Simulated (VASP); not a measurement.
Write the native input for VASP 6.6.1 that does the following.

```
Task                   : single point
Functional             : LDA
Potentials or basis    : VASP PAW LDA potentials, release 64 (C)
Cutoff                 : 520 eV
k mesh                 : 15 × 15 × 1
Occupations            : gaussian, width 0.04 eV
Spin                   : no spin polarisation
Dipole correction      : yes
Further INCAR settings : ALGO = Normal; EDIFF = 1e-06; NBANDS = 11; NELMDL = -8
```

The structure of C lies in POSCAR:

```
C
1.0
    2.4444568711      0.0000000000      0.0000000000
   -1.2222284356      2.1169617488      0.0000000000
    0.0000000000      0.0000000000     20.6541205773
C
2
Direct
    1.0000000000      0.0000000000      0.6247138272
    0.3333333333      0.6666666667      0.6252147380
```

One way to write it, as run:

INCAR

```
SYSTEM = C
PREC = Accurate ; ENCUT = 520
EDIFF = 1E-6 ; ISMEAR = 0
SIGMA = 0.04 ; LREAL = .False.
LASPH = .True. ; NELM = 120
ALGO = Normal ; ISIF = 2
LWAVE = .False. ; LCHARG = .False.
LDIPOL = .True. ; IDIPOL = 3
DIPOL = 0.5 0.5 0.625 ; NBANDS = 11
GGA_COMPAT = .False. ; NELMDL = -8
```

KPOINTS

```
regular mesh
0
Gamma
  15 15 1
  0 0 0
```

Potentials or basis: VASP PAW LDA potentials, release 64 (C).

Run with:

```sh
$ cat potpaw_LDA.64/C/POTCAR > POTCAR
$ mpirun -np 1 vasp_std > vasp.out
```

Results of the run:

The largest force is 0.183 eV/Å and the band gap on the k mesh is zero (filled and empty bands touch).

It took 42 s on 1 thread of Intel Xeon 8481C (shared host), peak memory 0.18 GiB.
